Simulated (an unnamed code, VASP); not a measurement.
## Two plane-wave programs on ZnCu4

```
Cu Zn
1.0
     2.48767    0.00000    0.00000
     0.00000    2.48767    0.00000
     0.00000    0.00000   23.03620
Cu Zn
4 1
Cartesian
  0.0000 0.0000 8.0483
  1.2438 1.2438 9.7516
  1.2438 1.2438 13.2846
  0.0000 0.0000 14.9879
  0.0000 0.0000 11.5181
```

Alike in both runs: task single point; functional LDA; k mesh 13 × 13 × 1; occupations fermi-dirac, width 0.1 eV; no spin polarisation.

|  | VASP | unnamed code |
| --- | --- | --- |
| version | VASP 6.6.1 | unnamed code |
| potentials or method | VASP PAW LDA potentials, release 64 (Cu, Zn) | PAW with the unnamed code's default frozen-core files, scalar-relativistic |
| plane-wave cutoff (eV) | 520 | 420 |
| valence electrons in the cell | 56 | 88 |

VASP gave:

| Quantity | Value |
| --- | --- |
| rms of the force components (eV/Å) | 0.131 |

Question: Which values does the unnamed code return?

Answer: rms of the force components (eV/Å): 0.122.

LDA's correlation is that of Perdew and Zunger in VASP and of Perdew and Wang (1992) in the unnamed code. VASP's potentials hold 56 valence electrons a cell and the unnamed code's 88, so a difference there can come from the potentials and not from the codes.

Run times:

- unnamed code: 8.9 s of wall time on 2 threads of an Intel Xeon Platinum 8488C (Sapphire Rapids), started by `dft run input.yaml --threads 2 --pin off --max-ram 4096MiB --backend cpu --events-out ev --progress --plain --runs-dir out`.

Each time is that of a single run on a host shared with other jobs, which can slow it. A run may also have computed things that aren't shown. The unnamed code was a development build.
